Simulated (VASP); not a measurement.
# GaAs (F-43m) in VASP: single point with PBE

Aim: the single point of GaAs with PBE.

All numbers are computed with VASP 6.6.1; they aren't measurements. Logs are shortened: lines on timing, memory, paths and dates and some standing lists are left out, and cuts for length are marked.

### Step 1. The cell of the first run

It takes space group F-43m (No. 216, cubic). Conventional cell: a = 5.665 Å, b = 5.665 Å, c = 5.665 Å, α = 90.00°, β = 90.00°, γ = 90.00°. Ga (site symmetry -43m) has 4 As at 2.45 Å within 3.2 Å. Within 3.2 Å of As (site symmetry -43m) lie 4 Ga at 2.45 Å.

### Step 2. Single point, PBE

INCAR reads:

```
PREC = Accurate ; ENCUT = 500
EDIFF = 1E-6 ; ISMEAR = 0
SIGMA = 0.01 ; LREAL = F
LASPH = T ; NELM = 120
ALGO = Normal ; ISIF = 2
LWAVE = F ; LCHARG = T
GGA = PE ; LELF = T
LVHAR = T ; NBANDS = 16
GGA_COMPAT = F
```

KPOINTS reads:

```
regular mesh
0
Gamma
  4 4 4
```

POSCAR reads:

```
GaAs
1.0
    0.0000000000      2.8324871025      2.8324871025
    2.8324871025      0.0000000000      2.8324871025
    2.8324871025      2.8324871025      0.0000000000
Ga As
1 1
Direct
    0.0000000000      0.0000000000      0.0000000000
    0.7500000000      0.7500000000      0.7500000000
```

Potentials or basis: VASP PAW PBE potentials, release 64 (Ga_d, As).

Launch:

```
$ cat potpaw_PBE.64/Ga_d/POTCAR potpaw_PBE.64/As/POTCAR > POTCAR
$ mpirun -np 1 vasp_std > vasp.out
```

OUTCAR:

```text
PREC = Accurate
   ENCUT = 500
   EDIFF = 1E-6
   ISMEAR = 0
   LREAL = F
   LASPH = T
   NELM = 120
   ISIF = 2
   GGA = PE

 ion  position               nearest neighbor table
   1  0.000  0.000  0.000-   2 2.45   2 2.45   2 2.45   2 2.45
   2  0.750  0.750  0.750-   1 2.45   1 2.45   1 2.45   1 2.45

  LATTYP: Found a face centered cubic cell.
 ALAT       =     5.6649742050

  Lattice vectors:

 A1 = (   0.0000000000,   2.8324871025,   2.8324871025)
 A2 = (   2.8324871025,   0.0000000000,   2.8324871025)
 A3 = (   2.8324871025,   2.8324871025,   0.0000000000)

Analysis of symmetry for initial positions (statically):
=====================================================================
 Subroutine PRICEL returns:
 Original cell was already a primitive cell.

 Routine SETGRP: Setting up the symmetry group for a
 face centered cubic supercell.

 Subroutine GETGRP returns: Found 24 space group operations
 (whereof 24 operations were pure point group operations)
 out of a pool of 48 trial point group operations.

The static configuration has the point symmetry T_d .

Analysis of symmetry for dynamics (positions and initial velocities):
=====================================================================
 Subroutine PRICEL returns:
 Original cell was already a primitive cell.

 Routine SETGRP: Setting up the symmetry group for a
 face centered cubic supercell.

 Subroutine GETGRP returns: Found 24 space group operations
 (whereof 24 operations were pure point group operations)
 out of a pool of 48 trial point group operations.

The dynamic configuration has the point symmetry T_d .

 Subroutine INISYM returns: Found 24 space group operations
 (whereof 24 operations are pure point group operations),
 and found     1 'primitive' translations

----------------------------------------------------------------------------------------

                                     Primitive cell

  volume of cell :      45.4500

  direct lattice vectors                    reciprocal lattice vectors
     0.000000000  2.832487103  2.832487103    -0.176523310  0.176523310  0.176523310
     2.832487103  0.000000000  2.832487103     0.176523310 -0.176523310  0.176523310
     2.832487103  2.832487103  0.000000000     0.176523310  0.176523310 -0.176523310

  length of vectors
     4.005741676  4.005741676  4.005741676     0.305747342  0.305747342  0.305747342

  position of ions in fractional coordinates (direct lattice)
     0.000000000  0.000000000  0.000000000
[... 61 lines left out ...]
   EDIFF  = 0.1E-05   stopping-criterion for ELM
   LREAL  =      F    real-space projection
   EDIFFG = 0.1E-04   stopping-criterion for IOM
   NSW    =      0    number of steps for IOM
   IBRION =     -1    ionic relax: 0-MD 1-quasi-New 2-CG
   NFREE  =      0    steps in history (QN), initial steepest desc. (CG)
   ISIF   =      2    stress and relaxation
   ISYM   =      2    0-nonsym 1-usesym 2-fastsym
   POTIM  = 0.5000    time-step for ionic-motion
   TEBEG  =    0.0;   TEEND  =   0.0 temperature during run
   PSTRESS=    0.0 pullay stress
   NELECT =      18.0000    total number of electrons
   NUPDOWN=      -1.0000    fix difference up-down
   EMIN   =  10.00;   EMAX   =-10.00  energy-range for DOS
   EFERMI =   0.00;   METHOD = LEGACY
   ISMEAR =     0;   SIGMA  =   0.01  broadening in eV -4-tet -1-fermi 0-gaus
   EFERMI_NEDOS =   21; number of points for ismear=-14 and -15
   IALGO  =     38    algorithm
   IMIX   =      4    mixing-type and parameters
     AMIX     =   0.40;   BMIX     =  1.00
     AMIX_MAG =   1.60;   BMIX_MAG =  1.00
  volume/ion in A,a.u.               =      22.72       153.36
  Fermi-wavevector in a.u.,A,eV,Ry     =   1.202230  2.271886 19.665290  1.445358
  Thomas-Fermi vector in A             =   2.338018
   LORBIT       =      0    0 simple, 1 ext, 2 COOP (PROOUT), +10 PAW based schemes
   GGA     = PE    functional components
   LHFCALC =     F    Hartree Fock is set to
   AEXX    =    0.0000 exact exchange contribution
   IVDW    =     0    specifies the selected vdW correction
   LEPSILON=     F    determine dielectric tensor
   LRPA    =     F    only Hartree local field effects (RPA)
 non-spin polarized calculation
 Gauss-broadening in eV      SIGMA  =   0.01
  energy-cutoff  :      500.00
  volume of cell :       45.45
 maximum number of plane-waves:      1174
 NGX is ok and might be reduce to    30

 number of electron      17.9999991 magnetization

 Free energy of the ion-electron system (eV)
  ---------------------------------------------------
  ext. energy  EPLUGINS =         0.00000000
  ---------------------------------------------------
  free energy    TOTEN  =        -8.07897838 eV

  energy without entropy =       -8.07897838  energy(sigma->0) =       -8.07897838

 E-fermi :   3.9800     XC(G=0):  -9.5337

 val. band max:        3.9252026202   @ k =   0.0000   0.0000   0.0000
 cond. band min:       4.3889147149   @ k =   0.0000   0.0000   0.0000
 fundamental gap:      0.4637120948
 Fermi energy:         3.9800392861

 k-point     1 :       0.0000    0.0000    0.0000
  band No.  band energies     occupation
      1     -10.9282      2.00000
      2     -10.9282      2.00000
      3     -10.9282      2.00000
      4     -10.8519      2.00000
      5     -10.8519      2.00000
      6      -8.7602      2.00000
[... 129 lines left out ...]
      3     -10.8851      2.00000
      4     -10.8624      2.00000
      5     -10.8479      2.00000
      6      -6.2117      2.00000
[... 8 lines left out ...]
     15      16.0652      0.00000
     16      17.1912      0.00000

------------------------ aborting loop because EDIFF is reached ----------------------------------------

  FORCE on cell =-STRESS in cart. coord.  units (eV):
  Direction    XX          YY          ZZ          XY          YZ          ZX
  --------------------------------------------------------------------------------------
  -------------------------------------------------------------------------------------
  Total        0.9191339      0.9191339      0.9191339     -0.0000000      0.0000000     -0.0000000
  in kB       32.4007875     32.4007875     32.4007875     -0.0000000      0.0000000     -0.0000000
  external PRESSURE =      32.4007875 kB  Pullay stress =       0.0000000 kB

 VOLUME and BASIS-vectors are now :
 -----------------------------------------------------------------------------
  energy-cutoff  :      500.00
  volume of cell :       45.45
      direct lattice vectors                 reciprocal lattice vectors
     0.000000000  2.832487103  2.832487103    -0.176523310  0.176523310  0.176523310
     2.832487103  0.000000000  2.832487103     0.176523310 -0.176523310  0.176523310
     2.832487103  2.832487103  0.000000000     0.176523310  0.176523310 -0.176523310

 POSITION                                       TOTAL-FORCE (eV/Angst)
 -----------------------------------------------------------------------------------
      0.00000      0.00000      0.00000         0.000000      0.000000      0.000000
      4.24873      4.24873      4.24873        -0.000000     -0.000000     -0.000000
 -----------------------------------------------------------------------------------
    total drift:                                0.000000      0.000000     -0.000000

  FREE ENERGIE OF THE ION-ELECTRON SYSTEM (eV)
  ---------------------------------------------------
  free  energy   TOTEN  =        -8.0789783762 eV

  energy  without entropy=       -8.0789783762  energy(sigma->0) =       -8.07897838
```

stdout:

```text
POSCAR found type information on POSCAR GaAs
 POSCAR found :  2 types and       2 ions
 scaLAPACK will be used
 LDA part: xc-table for (Slater+PW92), standard interpolation
 POSCAR, INCAR and KPOINTS ok, starting setup
 FFT: planning ... GRIDC
 FFT: planning ... GRID_SOFT
 FFT: planning ... GRID
 WAVECAR not read
 entering main loop
```

Run time: 9.7 s. Hardware: 1 thread of Intel Xeon (Emerald Rapids), shared host; peak memory 0.16 GiB.

What came out:

* Free energy: -8.0790 eV
* Pressure: 3.2 GPa
* Band gap on the k mesh: 0.46 eV

Caveat: the k points lie up to 0.48 Å⁻¹ apart; semilocal functionals underestimate gaps, and a narrow one can read as zero.
